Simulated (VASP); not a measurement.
A run of VASP 6.6.1 is set up as follows.

File INCAR:

```
SYSTEM = SrTi2O5
PREC = Accurate
ENCUT = 520
EDIFF = 1E-6
ISMEAR = 0
SIGMA = 0.03
LREAL = .FALSE.
LASPH = .TRUE.
NELM = 100
ALGO = Normal
ISIF = 2
LWAVE = .FALSE.
LCHARG = .FALSE.
LDIPOL = .TRUE.
IDIPOL = 3
DIPOL = 0.5 0.5 0.500
GGA = PE
NBANDS = 42
```

KPOINTS

```
regular mesh
0
G
  8 8 1
  0 0 0
```

POSCAR

```
SrTi2O5
1.0
    3.9365171079      0.0000000000      0.0000000000
    0.0000000000      3.9365171079      0.0000000000
    0.0000000000      0.0000000000     17.9365171079
Ti O Sr
2 5 1
Direct
    0.5000000000      0.5000000000      0.3959171697
    0.5000000000      0.5000000000      0.6040816562
    0.0000000000      0.5000000000      0.3918396660
    0.5000000000      0.0000000000      0.3918396660
    0.5000000000      0.5000000000      0.4999989077
    0.0000000000      0.5000000000      0.6081596156
    0.5000000000      0.0000000000      0.6081596156
    0.0000000000      0.0000000000      0.5000037031
```

Potentials or basis: VASP PAW PBE potentials, release 64 (Ti_sv, O, Sr_sv).

Command:

```console
$ cat potpaw_PBE.64/Ti_sv/POTCAR potpaw_PBE.64/O/POTCAR potpaw_PBE.64/Sr_sv/POTCAR > POTCAR
$ mpirun -np 1 vasp_std > vasp.out
```

Estimate the largest force.

0.072 eV/Å.

What does it give for the band gap on the k mesh?

1.09 eV, indirect (least direct gap 1.82 eV).

Forces in eV/Å, atoms in the order of the input:
```
Ti   0.000  0.000 -0.072
Ti   0.000  0.000  0.072
O    0.000  0.000 -0.015
O    0.000  0.000 -0.015
O    0.000  0.000  0.000
O    0.000  0.000  0.015
O    0.000  0.000  0.015
Sr   0.000  0.000  0.000
```

Cost: the PBE single point behind this (8 atoms in its input) took 9.2 min of wall time on one MPI rank of AMD EPYC 7571. The host was shared with other jobs.
